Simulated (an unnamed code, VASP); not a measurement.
**One calculation of Au, two programs**

```
Au
1.0
     2.93164    0.00000    0.00000
    -1.46582    2.53888    0.00000
     0.00000    0.00000    9.66338
Au
4
Cartesian
  0.0000 0.0000 0.0000
  0.0000 0.0000 4.8317
  0.0000 1.6926 2.4158
  1.4658 0.8463 7.2475
```

Alike in both runs: functional PBE; k mesh 18 × 18 × 6; occupations gaussian, width 0.1 eV; no spin polarisation.

The unnamed code relaxed the structure, and its values are those at the end. VASP's run is a single point on that final structure, the one shown.

```csv
,VASP,unnamed code
version,VASP 6.6.1,unnamed code
potentials or method,"VASP PAW PBE potentials, release 64 (Au)","scalar-relativistic, plane waves, PAW"
plane-wave cutoff (eV),520,420
valence electrons in the cell,44,76
```

|  | VASP | unnamed code | unnamed code less VASP |
| --- | --- | --- | --- |
| gap on the k mesh at the Fermi level (eV) | none | none | - |
| pressure (GPa) | -0.2 | 0.0 | +0.24 |

A gap of «none» marks a metal or a gap that the smearing closes. VASP's potentials hold 44 valence electrons a cell and the unnamed code's 76, so a difference there can come from the potentials and not from the codes.

Neither program's run includes spin-orbit coupling.

How long it took:

- unnamed code: 162 s of wall time on 1 thread of an Arm Neoverse V1, started by `dft run input.yaml --threads 1 --pin off --max-ram 2560MiB --backend cpu --events-out ev --progress --plain --runs-dir out`.

Each time is that of a single run on a shared host, so it is rough. The unnamed code's time covers its whole relaxation, of 6 steps. The unnamed code was a development build.
